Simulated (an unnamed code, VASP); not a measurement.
## One calculation of Zr, two programs

Contents of INCAR:

```
SYSTEM = Zr
PREC     = Accurate       ! precision mode
ENCUT    = 520            ! plane-wave cutoff, eV
EDIFF    = 1E-7           ! SCF threshold, eV
ISMEAR   = -1             ! smearing method
SIGMA    = 0.03           ! smearing width, eV
LREAL    = .False.        ! projectors in reciprocal space
LASPH    = .True.         ! aspherical terms in the spheres
NELM     = 100            ! most SCF steps
ALGO     = Normal         ! electronic algorithm
ISIF     = 2              ! what is computed and relaxed
LWAVE    = .False.        ! write WAVECAR
LCHARG   = .True.         ! write CHGCAR
LELF     = .True.         ! ELF
LVHAR    = .True.       
NBANDS   = 19             ! bands
```

File KPOINTS:

```
regular mesh
0
Gamma
  12 12 6
  0 0 0
```

The input POSCAR:

```
Zr
1.0
    3.1439658570      0.0000000000      0.0000000000
   -1.5719829285      2.7227543008      0.0000000000
    0.0000000000      0.0000000000      5.0894642375
Zr
2
Direct
    0.3333333333      0.6666666667      0.2500000000
    0.6666666667      0.3333333333      0.7500000000
```

Input for the unnamed code:

```yaml
crystal:
  lattice:
    - [3.143965857, 0.0, 0.0]
    - [-1.5719829285, 2.7227543008, 0.0]
    - [0.0, 0.0, 5.0894642375]
  atoms:
    - { symbol: Zr, position: [0.3333333333, 0.6666666667, 0.25] }
    - { symbol: Zr, position: [0.6666666667, 0.3333333333, 0.75] }
hamiltonian:
  xc: lda
  pseudopotentials:
    kind: paw
    paw:
      Zr: "pseudopotentials/Zr.paw"
basis:
  ecutwfc: 420
  fft_grid_basis: typed
kpoints:
  mp_grid: { grid: [12, 12, 6], shift: [0, 0, 0] }
magnetization:
  spin_polarized: false
scf:
  occupations: { method: fermi_dirac, width: 0.03 }
  lower_state_search: "off"
output:
  stress: true
  write_density: true
  write_potential: true
  elf: true
  volumetric_format: npy
```

Alike in both runs: task single point; functional LDA; k mesh 12 × 12 × 6; occupations fermi-dirac, width 0.03 eV; no spin polarisation.

|  | VASP | unnamed code |
| --- | --- | --- |
| version | VASP 6.6.1 | unnamed code |
| potentials or method | VASP PAW LDA potentials, release 64 (Zr_sv), cutoff 520 eV | plane waves (420 eV) with PAW, scalar-relativistic |
| valence electrons in the cell | 24 | 24 |

|  | VASP | unnamed code | unnamed code less VASP |
| --- | --- | --- | --- |
| pressure (GPa) | 0.1 | 0.0 | -0.09 |
| traceless stress, the component that is largest in VASP (GPa) | -0.43 | -0.46 | -0.033 |

LDA's correlation is that of Perdew and Zunger in VASP and of Perdew and Wang (1992) in the unnamed code.

Cost of the runs:

|  | unnamed code | VASP |
| --- | --- | --- |
| wall time | 1.6 s | not given |
| run on | 2 threads | 1 core |
| processor | Arm Neoverse V2 | AMD EPYC 7R13 (Zen 3) |
| launch command | `dft run input.yaml --threads 2 --pin off --max-ram 5120MiB --backend cpu --events-out ev --progress --plain --runs-dir out` | `mpirun -np 1 vasp_std > vasp.out` |

Each run was timed once on a shared host, so it is rough. A run may also have computed things that aren't shown. The unnamed code was a development build.
